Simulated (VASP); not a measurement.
# Si9O16 in VASP: single point with PBEsol

Aim: the single point of Si9O16 with PBEsol.

Everything below comes from runs of VASP 6.6.1. Logs are shortened: lines on timing, memory, paths and dates and some standing lists are left out, and cuts for length are marked.

## (1) The cell of the first run

The cell holds a slab with vacuum, 25 atoms: a = 5.882 Å, b = 5.323 Å, c = 16.743 Å, α = 90.00°, β = 90.00°, γ = 90.00°.

## (2) Single point, PBEsol, collinear spin

File INCAR:

```
SYSTEM = Si9O16
PREC = Accurate ; ENCUT = 520
EDIFF = 1E-6 ; ISMEAR = 0
SIGMA = 0.02 ; LREAL = Auto
LASPH = .True. ; NELM = 150
ALGO = Normal ; ISIF = 2
LWAVE = .False. ; LCHARG = .False.
ISPIN = 2 ; MAGMOM = 0 0 0 0 0 0 0 0 1 0 0 0 0 0 0 0 0 0 0 0 0 0 0 0 0
LORBIT = 11 ; GGA = PS
NBANDS = 88
```

File KPOINTS:

```
Automatic mesh
0
Gamma
  2 3 1
  0 0 0
```

File POSCAR:

```
Si9O16
1.0
    5.8821380000      0.0000000000      0.0000000000
    0.0000000000      5.3226000000      0.0000000000
    0.0000000000      0.0000000000     16.7427680000
Si O
9 16
Direct
    0.0000000000      0.0000000000      0.0597273000
    0.5000000000      0.2500000000      0.0597273000
    0.5003689691      0.0037521764      0.2494211589
   -0.0079713144      0.2499996192      0.2442020720
    0.0000000000      0.5000000000      0.0597273000
    0.5000000000      0.7500000000      0.0597273000
    0.5003721978      0.4962464449      0.2494192526
    0.0119787894      0.7499991420      0.2356345772
   -0.2881010584      0.7499997373      0.3642455799
    0.0066680131      0.0012452037      0.1644077648
    0.1937000000      0.2500000000      0.0597273000
    0.4971762437      0.0003725123      0.1234356509
    0.8063000000      0.2500000000      0.0597273000
    0.5415814568     -0.0100122609      0.3485165136
    0.6914604112      0.2500003725      0.2310708799
    0.9893300628     -0.0119386755      0.3044469643
    0.3045888868      0.2499982794      0.2432525379
    0.0066639986      0.4987536936      0.1644076151
    0.1937000000      0.7500000000      0.0597273000
    0.4971753398      0.4996271468      0.1234362053
    0.8063000000      0.7500000000      0.0597273000
    0.5415815489      0.5100136017      0.3485138749
    0.6959918283      0.7499997162      0.2324970381
    0.9893283224      0.5119357965      0.3044466251
    0.3118184905      0.7500006810      0.2368636397
```

Potentials or basis: VASP PAW PBE potentials, release 64 (Si, O).

Command:

```console
$ cat potpaw_PBE.64/Si/POTCAR potpaw_PBE.64/O/POTCAR > POTCAR
$ mpirun -np 1 vasp_std > vasp.out
```

OUTCAR:

```text
SYSTEM = Si9O16
   PREC = Accurate
   ENCUT = 520
   EDIFF = 1E-6
   ISMEAR = 0
   LREAL = Auto
   LASPH = .True.
   NELM = 150
   ISIF = 2
   ISPIN = 2
   LORBIT = 11
   GGA = PS

 ion  position               nearest neighbor table
   1  0.000  0.000  0.060-  11 1.75  13 1.75  19 1.75  21 1.75  10 1.75   5 2.66   5 2.66
   2  0.500  0.250  0.060-  12 1.70  20 1.70  13 1.80  11 1.80   6 2.66   6 2.66
   3  0.500  0.004  0.249-  14 1.68  17 1.75  15 1.75  25 1.76  23 1.80  12 2.11   7 2.62   9 2.66
                             7 2.70
   4  0.992  0.250  0.244-  24 1.72  16 1.72  15 1.78  17 1.84  18 1.88  10 1.88   8 2.67   8 2.67

   5  0.000  0.500  0.060-  11 1.75  13 1.75  19 1.75  21 1.75  18 1.75   1 2.66   1 2.66
   6  0.500  0.750  0.060-  12 1.71  20 1.71  19 1.80  21 1.80   2 2.66   2 2.66
   7  0.500  0.496  0.249-  22 1.68  17 1.75  15 1.75  25 1.76  23 1.80  20 2.11   3 2.62   9 2.66
                             3 2.70
   8  0.012  0.750  0.236-  16 1.72  24 1.72  25 1.76  18 1.79  10 1.79  23 1.86   4 2.67   4 2.67
                             9 2.78
   9  0.712  0.750  0.364-  22 1.64  14 1.64  23 2.21  16 2.30  24 2.30   3 2.66   7 2.66   8 2.78

  10  0.007  0.001  0.164-   1 1.75   8 1.79   4 1.88
  11  0.194  0.250  0.060-   1 1.75   5 1.75   2 1.80
  12  0.497  0.000  0.123-   2 1.70   6 1.71   3 2.11
  13  0.806  0.250  0.060-   1 1.75   5 1.75   2 1.80
  14  0.542  0.990  0.349-   9 1.64   3 1.68
  15  0.691  0.250  0.231-   7 1.75   3 1.75   4 1.78
  16  0.989  0.988  0.304-   8 1.72   4 1.72   9 2.30
  17  0.305  0.250  0.243-   3 1.75   7 1.75   4 1.84
  18  0.007  0.499  0.164-   5 1.75   8 1.79   4 1.88
  19  0.194  0.750  0.060-   1 1.75   5 1.75   6 1.80
  20  0.497  0.500  0.123-   2 1.70   6 1.71   7 2.11
  21  0.806  0.750  0.060-   1 1.75   5 1.75   6 1.80
  22  0.542  0.510  0.349-   9 1.64   7 1.68
  23  0.696  0.750  0.232-   7 1.80   3 1.80   8 1.86   9 2.21
  24  0.989  0.512  0.304-   8 1.72   4 1.72   9 2.30
  25  0.312  0.750  0.237-   3 1.76   7 1.76   8 1.76

  LATTYP: Found a simple orthorhombic cell.
 ALAT       =     5.3226000000
 B/A-ratio  =     1.1051249389
 C/A-ratio  =     3.1455995190

  Lattice vectors:

 A1 = (   0.0000000000,  -5.3226000000,   0.0000000000)
 A2 = (   5.8821380000,   0.0000000000,   0.0000000000)
 A3 = (   0.0000000000,   0.0000000000,  16.7427680000)

Analysis of symmetry for initial positions (statically):
=====================================================================
 Subroutine PRICEL returns:
 Original cell was already a primitive cell.

 Routine SETGRP: Setting up the symmetry group for a
 simple orthorhombic supercell.

 Subroutine GETGRP returns: Found  2 space group operations
 (whereof  1 operations were pure point group operations)
 out of a pool of  8 trial point group operations.

The static configuration has the point symmetry C_1 .
 The point group associated with its full space group is C_1h.

Analysis of symmetry for dynamics (positions and initial velocities):
=====================================================================
 Subroutine PRICEL returns:
 Original cell was already a primitive cell.

 Routine SETGRP: Setting up the symmetry group for a
 simple orthorhombic supercell.

 Subroutine GETGRP returns: Found  2 space group operations
 (whereof  1 operations were pure point group operations)
 out of a pool of  8 trial point group operations.

The dynamic configuration has the point symmetry C_1 .
 The point group associated with its full space group is C_1h.

Analysis of structural, dynamic, and magnetic symmetry:
=====================================================================
 Subroutine PRICEL returns:
 Original cell was already a primitive cell.

 Routine SETGRP: Setting up the symmetry group for a
 simple orthorhombic supercell.

 Subroutine GETGRP returns: Found  2 space group operations
 (whereof  1 operations were pure point group operations)
 out of a pool of  8 trial point group operations.

The overall configuration has the point symmetry C_1 .
 The point group associated with its full space group is C_1h.

 Subroutine INISYM returns: Found  2 space group operations
 (whereof  1 operations are pure point group operations),
 and found     1 'primitive' translations

----------------------------------------------------------------------------------------

                                     Primitive cell

  volume of cell :     524.1871

  direct lattice vectors                    reciprocal lattice vectors
     5.882138000  0.000000000  0.000000000     0.170006212  0.000000000  0.000000000
     0.000000000  5.322600000  0.000000000     0.000000000  0.187878105  0.000000000
     0.000000000  0.000000000 16.742768000     0.000000000  0.000000000  0.059727280
[... 79 lines left out ...]

 Subroutine IBZKPT returns following result:
 ===========================================

 Found      4 irreducible k-points:

 Following reciprocal coordinates:
            Coordinates               Weight
  0.000000  0.000000  0.000000      1.000000
  0.500000  0.000000  0.000000      1.000000
  0.000000  0.333333  0.000000      2.000000
  0.500000  0.333333  0.000000      2.000000
   k-points           NKPTS =      4   k-points in BZ     NKDIM =      4   number of bands    NBANDS=     88
   number of dos      NEDOS =    301   number of ions     NIONS =     25
   total plane-waves  NPLWV = 241920
   dimension x,y,z NGX =    48 NGY =   40 NGZ =  126
   dimension x,y,z NGXF=    96 NGYF=   80 NGZF=  252
   ions per type =               9  16
   NGX,Y,Z   is equivalent  to a cutoff of  13.57, 12.49, 12.51 a.u.
   NGXF,Y,Z  is equivalent  to a cutoff of  27.13, 24.99, 25.02 a.u.
 SYSTEM =  Si9O16
   PREC   = accura    normal or accurate (medium, high low for compatibility)
   ISTART =      0    job   : 0-new  1-cont  2-samecut
   ICHARG =      2    charge: 1-file 2-atom 10-const
   ISPIN  =      2    spin polarized calculation?
   LNONCOLLINEAR =      F non collinear calculations
   LSORBIT =      F    spin-orbit coupling
   LASPH  =      T    aspherical Exc in radial PAW
   ENCUT  =  520.0 eV  38.22 Ry    6.18 a.u.  10.94  9.90 31.13*2*pi/ulx,y,z
   NELM   =    150;   NELMIN=  2; NELMDL= -5     # of ELM steps
   EDIFF  = 0.1E-05   stopping-criterion for ELM
   LREAL  =      T    real-space projection
   EDIFFG = 0.1E-04   stopping-criterion for IOM
   NSW    =      0    number of steps for IOM
   IBRION =     -1    ionic relax: 0-MD 1-quasi-New 2-CG
   NFREE  =      0    steps in history (QN), initial steepest desc. (CG)
   ISIF   =      2    stress and relaxation
   ISYM   =      2    0-nonsym 1-usesym 2-fastsym
   POTIM  = 0.5000    time-step for ionic-motion
   TEBEG  =    0.0;   TEEND  =   0.0 temperature during run
   PSTRESS=    0.0 pullay stress
   NELECT =     132.0000    total number of electrons
   NUPDOWN=      -1.0000    fix difference up-down
   EMIN   =  10.00;   EMAX   =-10.00  energy-range for DOS
   EFERMI =   0.00;   METHOD = LEGACY
   ISMEAR =     0;   SIGMA  =   0.02  broadening in eV -4-tet -1-fermi 0-gaus
   EFERMI_NEDOS =   21; number of points for ismear=-14 and -15
   IALGO  =     38    algorithm
   IMIX   =      4    mixing-type and parameters
     AMIX     =   0.40;   BMIX     =  1.00
     AMIX_MAG =   1.60;   BMIX_MAG =  1.00
  volume/ion in A,a.u.               =      20.97       141.50
  Fermi-wavevector in a.u.,A,eV,Ry     =   1.033802  1.953603 14.541180  1.068747
  Thomas-Fermi vector in A             =   2.168066
   LORBIT       =     11    0 simple, 1 ext, 2 COOP (PROOUT), +10 PAW based schemes
   GGA     = PS    functional components
   LHFCALC =     F    Hartree Fock is set to
   AEXX    =    0.0000 exact exchange contribution
   IVDW    =     0    specifies the selected vdW correction
   LEPSILON=     F    determine dielectric tensor
   LRPA    =     F    only Hartree local field effects (RPA)
 spin polarized calculation
 Gauss-broadening in eV      SIGMA  =   0.02
  energy-cutoff  :      520.00
  volume of cell :      524.19
 maximum number of plane-waves:     14142
 NGX is ok and might be reduce to    48

 number of electron     131.9999957 magnetization       0.2312274

 Free energy of the ion-electron system (eV)
  ---------------------------------------------------
  ext. energy  EPLUGINS =         0.00000000
  ---------------------------------------------------
  free energy    TOTEN  =      -188.90947946 eV

  energy without entropy =     -188.90319352  energy(sigma->0) =     -188.90633649

 E-fermi :   0.9238     XC(G=0):  -5.8019

 val. band max:        0.9189297208   @ k =   0.5000   0.3333   0.0000
 cond. band min:       0.9355639477   @ k =   0.5000   0.3333   0.0000
 fundamental gap:      0.0166342269
 Fermi energy:         0.9237606935

 spin component 1

 k-point     1 :       0.0000    0.0000    0.0000
  band No.  band energies     occupation
      1     -23.6335      1.00000
      2     -22.2915      1.00000
      3     -22.0409      1.00000
      4     -21.3941      1.00000
      5     -20.8250      1.00000
      6     -20.5309      1.00000
[... 313 lines left out ...]
     77       7.1143      0.00000
     78       7.2802      0.00000
 Fermi energy:         0.9237606935

 spin component 2

 k-point     1 :       0.0000    0.0000    0.0000
  band No.  band energies     occupation
      1     -23.6167      1.00000
      2     -22.2884      1.00000
      3     -22.0215      1.00000
      4     -21.3744      1.00000
      5     -20.8190      1.00000
      6     -20.5107      1.00000
[... 313 lines left out ...]
     77       7.1360      0.00000
     78       7.2928      0.00000
 [bands above 78 left out]

------------------------ aborting loop because EDIFF is reached ----------------------------------------

  FORCE on cell =-STRESS in cart. coord.  units (eV):
  Direction    XX          YY          ZZ          XY          YZ          ZX
  --------------------------------------------------------------------------------------
  -------------------------------------------------------------------------------------
  Total       19.5511556      2.6450022      0.7561361      0.0000000      0.0000000      0.0292606
  in kB       59.7580910      8.0844470      2.3111295      0.0000000      0.0000000      0.0894351
  external PRESSURE =      23.3845558 kB  Pullay stress =       0.0000000 kB

 VOLUME and BASIS-vectors are now :
 -----------------------------------------------------------------------------
  energy-cutoff  :      520.00
  volume of cell :      524.19
      direct lattice vectors                 reciprocal lattice vectors
     5.882138000  0.000000000  0.000000000     0.170006212  0.000000000  0.000000000
     0.000000000  5.322600000  0.000000000     0.000000000  0.187878105  0.000000000
     0.000000000  0.000000000 16.742768000     0.000000000  0.000000000  0.059727280

 POSITION                                       TOTAL-FORCE (eV/Angst)
 -----------------------------------------------------------------------------------
      0.00000      0.00000      1.00000         0.170787      0.121211      4.920015
      2.94107      1.33065      1.00000        -0.087009      0.000000     -0.296820
      2.94324      0.01997      4.17600         0.003867      0.023746     -0.262252
      5.83525      1.33065      4.08862         0.015180      0.000000     -0.137087
      0.00000      2.66130      1.00000         0.170787     -0.121211      4.920015
      2.94107      3.99195      1.00000        -0.128098      0.000000     -0.254228
[... 17 lines left out ...]
      5.81937      2.72483      5.09728         0.022767     -0.016685      0.107957
      1.83416      3.99195      3.96575        -0.012818      0.000000      0.036733
 -----------------------------------------------------------------------------------
    total drift:                                0.004905      0.020441     -0.001688

  FREE ENERGIE OF THE ION-ELECTRON SYSTEM (eV)
  ---------------------------------------------------
  free  energy   TOTEN  =      -188.9094794631 eV

  energy  without entropy=     -188.9031935165  energy(sigma->0) =     -188.90633649

 total charge

# of ion       s       p       d       tot
------------------------------------------
    1        0.629   0.868   0.000   1.497
    2        0.693   0.862   0.000   1.554
    3        0.611   0.887   0.000   1.498
    4        0.596   0.846   0.000   1.442
    5        0.629   0.868   0.000   1.497
    6        0.693   0.859   0.000   1.552
[... 17 lines left out ...]
   24        1.558   3.582   0.000   5.140
   25        1.548   3.674   0.000   5.222
--------------------------------------------------
tot         30.757  65.717   0.000  96.474

 magnetization (x)

# of ion       s       p       d       tot
------------------------------------------
    1        0.007   0.007   0.000   0.014
    2        0.005   0.007   0.000   0.013
    3        0.000  -0.000   0.000   0.000
    4        0.000  -0.000   0.000   0.000
    5        0.007   0.007   0.000   0.014
    6        0.005   0.007   0.000   0.011
[... 17 lines left out ...]
   24       -0.000  -0.000   0.000  -0.000
   25        0.000   0.001   0.000   0.001
--------------------------------------------------
tot          0.033   0.075   0.000   0.108
```

Wall time 37 min (1 thread of Intel Xeon 8259CL, shared host); peak memory 0.85 GiB.

Results:

```
Free energy                                           : -188.9095 eV
Largest force                                         : 4.924 eV/Å
Net moment                                            : 0.23 μB per cell
Valence electrons inside the program's atomic spheres : Si 1.50, 1.55, 1.44, 1.51, 1.52 (each value once); O 5.19, 5.18, 5.16, 5.22, 5.14, 5.20 (each value once)
```

Forces in eV/Å, atoms in the order of the input:
```
Si   0.171  0.121  4.920
Si  -0.087  0.000 -0.297
Si   0.004  0.024 -0.262
Si   0.015  0.000 -0.137
Si   0.171 -0.121  4.920
Si  -0.128  0.000 -0.254
Si   0.004 -0.024 -0.262
Si  -0.020  0.000 -0.133
Si   0.254  0.000  0.010
O   -0.003  0.003  0.133
O   -1.400  0.000 -2.660
O   -0.005 -0.005  0.223
O    1.372  0.000 -2.334
O   -0.139  0.147  0.162
O    0.057  0.000  0.034
O    0.023  0.017  0.108
O   -0.095  0.000  0.019
O   -0.003 -0.003  0.133
O   -1.458  0.000 -2.586
O   -0.005  0.005  0.223
O    1.373  0.000 -2.289
O   -0.139 -0.147  0.162
O    0.028  0.000  0.022
O    0.023 -0.017  0.108
O   -0.013  0.000  0.037
```

Levels at points of the mesh, in eV from the Fermi level:
Spin up:
```tsv
k point	band 62	band 63	band 64	band 65	band 66	band 67	band 68	band 69	band 70	band 71
(0.00, 0.00, 0.00)	-2.43	-2.20	-1.60	-1.59	-0.26	-0.01	0.28	0.90	1.44	3.42
(0.50, 0.00, 0.00)	-2.50	-2.40	-1.62	-1.11	-0.04	0.08	0.52	1.60	1.65	4.00
```
Spin down:
| k point | band 63 | band 64 | band 65 | band 66 | band 67 | band 68 | band 69 | band 70 |
| --- | --- | --- | --- | --- | --- | --- | --- | --- |
| (0.00, 0.00, 0.00) | -2.20 | -1.59 | -1.54 | -0.15 | 0.06 | 0.49 | 0.98 | 1.51 |
| (0.50, 0.00, 0.00) | -2.40 | -1.62 | -1.04 | -0.03 | 0.24 | 0.73 | 1.69 | 1.71 |

Caveat: the k points lie up to 0.53 Å⁻¹ apart; there is no dipole correction, which matters where the two faces differ; the PAW data sets were made with another functional, which shifts forces and pressure a little.
